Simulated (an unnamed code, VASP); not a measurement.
**Cd: VASP beside the unnamed code**

The input INCAR:

```
SYSTEM = Cd
PREC = Accurate
ENCUT = 630
EDIFF = 1E-6
ISMEAR = -1
SIGMA = 0.1
LREAL = .FALSE.
LASPH = .TRUE.
NELM = 120
ALGO = Normal
ISIF = 2
LWAVE = .FALSE.
LCHARG = .FALSE.
NBANDS = 27
GGA_COMPAT = .FALSE.
```

Contents of KPOINTS:

```
regular mesh
0
G
  16 16 9
  0 0 0
```

File POSCAR:

```
Cd
1.0
    2.8920488916      0.0000000000      0.0000000000
   -1.4460244458      2.5045878091      0.0000000000
    0.0000000000      0.0000000000      5.2190752554
Cd
2
Direct
    0.3333333333      0.6666666667      0.2500000000
    0.6666666667      0.3333333333      0.7500000000
```

Input for the unnamed code:

```yaml
crystal:
  lattice:
    - [2.8920488916, 0.0, 0.0]
    - [-1.4460244458, 2.5045878091, 0.0]
    - [0.0, 0.0, 5.2190752554]
  atoms:
    - { symbol: Cd, position: [0.3333333333, 0.6666666667, 0.25] }
    - { symbol: Cd, position: [0.6666666667, 0.3333333333, 0.75] }
kpoints:
  mp_grid: { grid: [16, 16, 9] }
scf:
  occupations: { method: fermi_dirac, width: 0.1 }
hamiltonian:
  xc: lda
  pseudopotentials: { kind: paw }
output:
  forces: true
  stress: true
  eigenvalues: true
  populations: true
```

Change from the starting cell: volume scaled by 0.95, PAW files.

Alike in both runs: task single point; functional LDA; k mesh 16 × 16 × 9; occupations fermi-dirac, width 0.1 eV; no spin polarisation.

|  | VASP | unnamed code |
| --- | --- | --- |
| version | VASP 6.6.1 | unnamed code |
| potentials or method | VASP PAW LDA potentials, release 64 (Cd_sv_GW) | PAW with the unnamed code's default frozen-core files, scalar-relativistic |
| plane-wave cutoff (eV) | 630 | 420 |
| valence electrons in the cell | 40 | 40 |

```tsv
	VASP	unnamed code	unnamed code less VASP
pressure (GPa)	4.0	4.1	+0.04
traceless stress, the component that is largest in VASP (GPa)	-0.08	0.00	+0.086
```

LDA's correlation is that of Perdew and Zunger in VASP and of Perdew and Wang (1992) in the unnamed code.

Time and hardware:

- unnamed code: 3 s of wall time on 1 thread of an Intel Xeon 6975P-C (Granite Rapids), started by `dft run input.yaml --threads 1 --pin off --max-ram 2048MiB --backend cpu --events-out ev --progress --plain --runs-dir out`.

Each time is that of a single run on a shared host, so it is rough. A run may also have computed things that aren't shown. The unnamed code was a development build.
